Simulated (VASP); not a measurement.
Write the native input for VASP 6.6.1 that does the following.

| Quantity | Value |
| --- | --- |
| Task | single point |
| Functional | LDA |
| Potentials or basis | VASP PAW LDA potentials, release 64 (Y_sv) |
| Cutoff | 500 eV |
| k mesh | 5 × 5 × 5 |
| Occupations | fermi-dirac, width 0.05 eV |
| Spin | no spin polarisation |
| Dipole correction | no |
| Further INCAR settings | ALGO = Normal; EDIFF = 1e-06; NBANDS = 30 |

The structure of Y lies in POSCAR:

```
Y
1.0
    4.8968695518      0.0000000000      0.0000000000
    0.0000000000      4.8968695518      0.0000000000
    0.0000000000      0.0000000000      4.8968695518
Y
4
Direct
    0.0000000000      0.0000000000      0.0000000000
    0.0000000000      0.5000000000      0.5000000000
    0.5000000000      0.0000000000      0.5000000000
    0.5000000000      0.5000000000      0.0000000000
```

This isn't the form of Y at room conditions, which is hcp.

One way to write it, as run:

INCAR

```
SYSTEM = Y
PREC = Accurate
ENCUT = 500
EDIFF = 1E-6
ISMEAR = -1
SIGMA = 0.05
LREAL = .False.
LASPH = .True.
NELM = 120
ALGO = Normal
ISIF = 2
LWAVE = .False.
LCHARG = .False.
NBANDS = 30
GGA_COMPAT = .False.
```

KPOINTS

```
Automatic mesh
0
Gamma
  5 5 5
  0 0 0
```

Potentials or basis: VASP PAW LDA potentials, release 64 (Y_sv).

The run is started by

```console
$ cat potpaw_LDA.64/Y_sv/POTCAR > POTCAR
$ mpirun -np 1 vasp_std > vasp.out
```

Results of the run:

```
Pressure               : -0.2 GPa
Band gap on the k mesh : zero (bands 22 and 23 overlap by 1.73 eV)
```

Run time: 55 s on 1 thread of Intel Xeon 8481C, with other jobs on the host, peak memory 0.18 GiB.
